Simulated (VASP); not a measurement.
# SbS (F-43m) in VASP: further runs

The runs below take SbS through single point, relaxation of cell and atoms, with PBE.

Program: VASP 6.6.1. These are calculated values, not measurements. Logs are shortened: lines on timing, memory, paths and dates and some standing lists are left out, and cuts for length are marked.

**1. The cell of the first run**

Symmetry: F-43m, No. 216, cubic system. The conventional cell has a = 6.367 Å, b = 6.367 Å, c = 6.367 Å, α = 90.00°, β = 90.00°, γ = 90.00°. Sb (site symmetry -43m) has 4 S at 2.76 Å within 3.6 Å. Within 3.6 Å of S (site symmetry -43m) lie 4 Sb at 2.76 Å.

The cell was generated, and may not be a known phase.

**2. Single point, PBE**

INCAR

```
ALGO = Normal
EDIFF = 1E-6
ENCUT = 500
GGA = PE
GGA_COMPAT = False
ISIF = 2
ISMEAR = 0
LASPH = True
LCHARG = False
LREAL = False
LWAVE = False
NBANDS = 12
NELM = 120
PREC = Accurate
SIGMA = 0.1
```

KPOINTS

```
k-points
0
Gamma
  6 6 6
```

POSCAR

```
SbS
1.0
    0.0000000000      3.1833404317      3.1833404317
    3.1833404317      0.0000000000      3.1833404317
    3.1833404317      3.1833404317      0.0000000000
Sb S
1 1
Direct
    0.5000000000      0.5000000000      0.5000000000
    0.7500000000      0.7500000000      0.7500000000
```

Potentials or basis: VASP PAW PBE potentials, release 64 (Sb, S).

On the command line:

```sh
> cat potpaw_PBE.64/Sb/POTCAR potpaw_PBE.64/S/POTCAR > POTCAR
> mpirun -np 1 vasp_std > vasp.out
```

OUTCAR:

```text
EDIFF = 1E-6
   ENCUT = 500
   GGA = PE
   ISIF = 2
   ISMEAR = 0
   LASPH = True
   LREAL = False
   NELM = 120
   PREC = Accurate

 ion  position               nearest neighbor table
   1  0.500  0.500  0.500-   2 2.76   2 2.76   2 2.76   2 2.76
   2  0.750  0.750  0.750-   1 2.76   1 2.76   1 2.76   1 2.76

  LATTYP: Found a face centered cubic cell.
 ALAT       =     6.3666808634

  Lattice vectors:

 A1 = (   0.0000000000,   3.1833404317,   3.1833404317)
 A2 = (   3.1833404317,   0.0000000000,   3.1833404317)
 A3 = (   3.1833404317,   3.1833404317,   0.0000000000)

Analysis of symmetry for initial positions (statically):
=====================================================================
 Subroutine PRICEL returns:
 Original cell was already a primitive cell.

 Routine SETGRP: Setting up the symmetry group for a
 face centered cubic supercell.

 Subroutine GETGRP returns: Found 24 space group operations
 (whereof 24 operations were pure point group operations)
 out of a pool of 48 trial point group operations.

The static configuration has the point symmetry T_d .

Analysis of symmetry for dynamics (positions and initial velocities):
=====================================================================
 Subroutine PRICEL returns:
 Original cell was already a primitive cell.

 Routine SETGRP: Setting up the symmetry group for a
 face centered cubic supercell.

 Subroutine GETGRP returns: Found 24 space group operations
 (whereof 24 operations were pure point group operations)
 out of a pool of 48 trial point group operations.

The dynamic configuration has the point symmetry T_d .

 Subroutine INISYM returns: Found 24 space group operations
 (whereof 24 operations are pure point group operations),
 and found     1 'primitive' translations

----------------------------------------------------------------------------------------

                                     Primitive cell

  volume of cell :      64.5178

  direct lattice vectors                    reciprocal lattice vectors
     0.000000000  3.183340432  3.183340432    -0.157067713  0.157067713  0.157067713
     3.183340432  0.000000000  3.183340432     0.157067713 -0.157067713  0.157067713
     3.183340432  3.183340432  0.000000000     0.157067713  0.157067713 -0.157067713

  length of vectors
     4.501923212  4.501923212  4.501923212     0.272049258  0.272049258  0.272049258

[... 79 lines left out ...]
   POTIM  = 0.5000    time-step for ionic-motion
   TEBEG  =    0.0;   TEEND  =   0.0 temperature during run
   PSTRESS=    0.0 pullay stress
   NELECT =      11.0000    total number of electrons
   NUPDOWN=      -1.0000    fix difference up-down
   EMIN   =  10.00;   EMAX   =-10.00  energy-range for DOS
   EFERMI =   0.00;   METHOD = LEGACY
   ISMEAR =     0;   SIGMA  =   0.10  broadening in eV -4-tet -1-fermi 0-gaus
   EFERMI_NEDOS =   21; number of points for ismear=-14 and -15
   IALGO  =     38    algorithm
   IMIX   =      4    mixing-type and parameters
     AMIX     =   0.40;   BMIX     =  1.00
     AMIX_MAG =   1.60;   BMIX_MAG =  1.00
  volume/ion in A,a.u.               =      32.26       217.69
  Fermi-wavevector in a.u.,A,eV,Ry     =   0.907777  1.715450 11.212011  0.824060
  Thomas-Fermi vector in A             =   2.031625
   LORBIT       =      0    0 simple, 1 ext, 2 COOP (PROOUT), +10 PAW based schemes
   GGA     = PE    functional components
   LHFCALC =     F    Hartree Fock is set to
   AEXX    =    0.0000 exact exchange contribution
   IVDW    =     0    specifies the selected vdW correction
   LEPSILON=     F    determine dielectric tensor
   LRPA    =     F    only Hartree local field effects (RPA)
 non-spin polarized calculation
 Gauss-broadening in eV      SIGMA  =   0.10
  energy-cutoff  :      500.00
  volume of cell :       64.52
 maximum number of plane-waves:      1660
 NGX is ok and might be reduce to    36

 number of electron      11.0000000 magnetization

 Free energy of the ion-electron system (eV)
  ---------------------------------------------------
  ext. energy  EPLUGINS =         0.00000000
  ---------------------------------------------------
  free energy    TOTEN  =        -7.66762899 eV

  energy without entropy =       -7.66262963  energy(sigma->0) =       -7.66512931

 E-fermi :   4.6581     XC(G=0):  -8.3514

 val. band max:        4.5136859022   @ k =   0.0000   0.0000   0.0000
 cond. band min:       4.6849010677   @ k =   0.1667   0.0000   0.0000
 fundamental gap:      0.1712151654
 Fermi energy:         4.6581346767

 k-point     1 :       0.0000    0.0000    0.0000
  band No.  band energies     occupation
      1     -10.0051      2.00000
      2      -2.8173      2.00000
      3       0.8868      2.00000
      4       0.8868      2.00000
      5       0.8868      2.00000
      6       4.5137      1.95893
      7       4.5137      1.95893
      8       4.5137      1.95893
      9       8.8354      0.00000
     10      11.2127      0.00000
     11      11.2127      0.00000
     12      12.8374      0.00000
[... 211 lines left out ...]
 k-point    16 :      -0.3333    0.5000    0.1667
  band No.  band energies     occupation
      1      -8.9281      2.00000
      2      -5.4791      2.00000
      3      -0.6634      2.00000
      4      -0.6390      2.00000
      5       3.0645      2.00000
      6       4.0858      2.00000
      7       6.2341      0.00000
      8       7.2495      0.00000
      9       9.1383      0.00000
     10      11.1099      0.00000
     11      12.7789      0.00000
     12      12.9243      0.00000

------------------------ aborting loop because EDIFF is reached ----------------------------------------

  FORCE on cell =-STRESS in cart. coord.  units (eV):
  Direction    XX          YY          ZZ          XY          YZ          ZX
  --------------------------------------------------------------------------------------
  -------------------------------------------------------------------------------------
  Total        0.0373435      0.0373435      0.0373435      0.0000000      0.0000000     -0.0000000
  in kB        0.9273557      0.9273557      0.9273557      0.0000000      0.0000000     -0.0000000
  external PRESSURE =       0.9273557 kB  Pullay stress =       0.0000000 kB

 VOLUME and BASIS-vectors are now :
 -----------------------------------------------------------------------------
  energy-cutoff  :      500.00
  volume of cell :       64.52
      direct lattice vectors                 reciprocal lattice vectors
     0.000000000  3.183340432  3.183340432    -0.157067713  0.157067713  0.157067713
     3.183340432  0.000000000  3.183340432     0.157067713 -0.157067713  0.157067713
     3.183340432  3.183340432  0.000000000     0.157067713  0.157067713 -0.157067713

 POSITION                                       TOTAL-FORCE (eV/Angst)
 -----------------------------------------------------------------------------------
      3.18334      3.18334      3.18334        -0.000000     -0.000000     -0.000000
      4.77501      4.77501      4.77501         0.000000      0.000000      0.000000
 -----------------------------------------------------------------------------------
    total drift:                               -0.000000     -0.000000     -0.000000

  FREE ENERGIE OF THE ION-ELECTRON SYSTEM (eV)
  ---------------------------------------------------
  free  energy   TOTEN  =        -7.6676289908 eV

  energy  without entropy=       -7.6626296261  energy(sigma->0) =       -7.66512931
```

Wall time 14 s (1 thread of Intel Xeon 8481C, shared host); peak memory 0.2 GiB.

Results:

| Property | Result |
| --- | --- |
| Free energy | -7.6676 eV |
| Pressure | 0.1 GPa |
| Band gap on the k mesh | zero (an odd number of electrons rules out a gap without spin polarisation) |

Levels at points of the mesh, in eV from the Fermi level:
```
           k point  band 1  band 2  band 3  band 4  band 5  band 6  band 7  band 8  band 9  band 10
(0.00, 0.00, 0.00)  -14.66   -7.48   -3.77   -3.77   -3.77   -0.14   -0.14   -0.14    4.18     6.55
(0.50, 0.00, 0.00)  -13.91   -9.70   -4.36   -4.36   -3.80    0.74    0.74    1.88    5.86     6.71
(0.50, 0.50, 0.00)  -13.59  -10.16   -5.11   -5.11   -2.07   -1.53    2.82    2.82    4.67     6.52
```

Caveat: spin-orbit coupling is left out, which moves the levels of the heavy elements; an odd number of electrons without spin polarisation forces a metal; a magnetic or distorted state may lie lower.

**3. Relaxation of cell and atoms, PBE**

This run uses another cell than the first one, of 32.75 Å³/atom.

INCAR

```
  ALGO = Normal
  EDIFF = 1E-7
  EDIFFG = -0.04
  ENCUT = 500
  GGA = PE
  GGA_COMPAT = F
  IBRION = 2
  ISIF = 3
  ISMEAR = 0
  LASPH = T
  LCHARG = F
  LREAL = F
  LWAVE = F
  NELM = 120
  NELMIN = 4
  NSW = 90
  PREC = Accurate
  SIGMA = 0.1
```

KPOINTS is that of step 2.

POSCAR

```
SbS
1.0
    0.0000000000      3.1995151575      3.1995151575
    3.1995151575      0.0000000000      3.1995151575
    3.1995151575      3.1995151575      0.0000000000
Sb S
1 1
Direct
    0.5000000000      0.5000000000      0.5000000000
    0.7500000000      0.7500000000      0.7500000000
```

Potentials or basis: VASP PAW PBE potentials, release 64 (Sb, S).

On the command line:

```sh
> cat potpaw_PBE.64/Sb/POTCAR potpaw_PBE.64/S/POTCAR > POTCAR
> mpirun -np 1 vasp_std > vasp.out
```

Run time: 19 s. Hardware: 1 thread of Intel Xeon (Emerald Rapids), shared host; peak memory 0.21 GiB.

Results (log left out):

```
Free energy                           : -7.6677 eV
Relaxed volume                        : 32.24 Å³/atom
Relaxed cell                          : a = 4.501 Å, b = 4.501 Å, c = 4.501 Å, α = 60.00°, β = 60.00°, γ = 60.00°
Space group after relaxing (to 0.1 Å) : F-43m (No. 216)
Energy gained by relaxing             : 0.7 meV/atom
Ionic steps                           : 2
Pressure after relaxing               : 0.1 GPa
Band gap on the k mesh                : zero (an odd number of electrons rules out a gap without spin polarisation)
```

Step by step:
```csv
step,energy change (eV),largest force (eV/Å),pressure (GPa),volume (Å³)
1,0.0000,0.0000,-0.54,65.51
2,-0.0014,0.0000,0.12,64.47
```

Final structure:
```yaml
crystal:
  lattice:
    - [0.00000, 3.18263, 3.18263]
    - [3.18263, 0.00000, 3.18263]
    - [3.18263, 3.18263, 0.00000]
  atoms:
    - { symbol: Sb, position: [0.50000, 0.50000, 0.50000] }
    - { symbol: S, position: [0.75000, 0.75000, 0.75000] }
```

Levels at points of the mesh, in eV from the Fermi level:
```tsv
k point	band 3	band 4	band 5	band 6	band 7	band 8
(0.00, 0.00, 0.00)	-3.77	-3.77	-3.77	-0.14	-0.14	-0.14
(0.50, 0.00, 0.00)	-4.36	-4.36	-3.80	0.74	0.74	1.88
(0.50, 0.50, 0.00)	-5.11	-5.11	-2.07	-1.53	2.83	2.83
```

Caveat: spin-orbit coupling is left out, which moves the levels of the heavy elements; an odd number of electrons without spin polarisation forces a metal; a magnetic or distorted state may lie lower.

The gap in the log of VASP goes by the Fermi energy; the results here count the filled bands.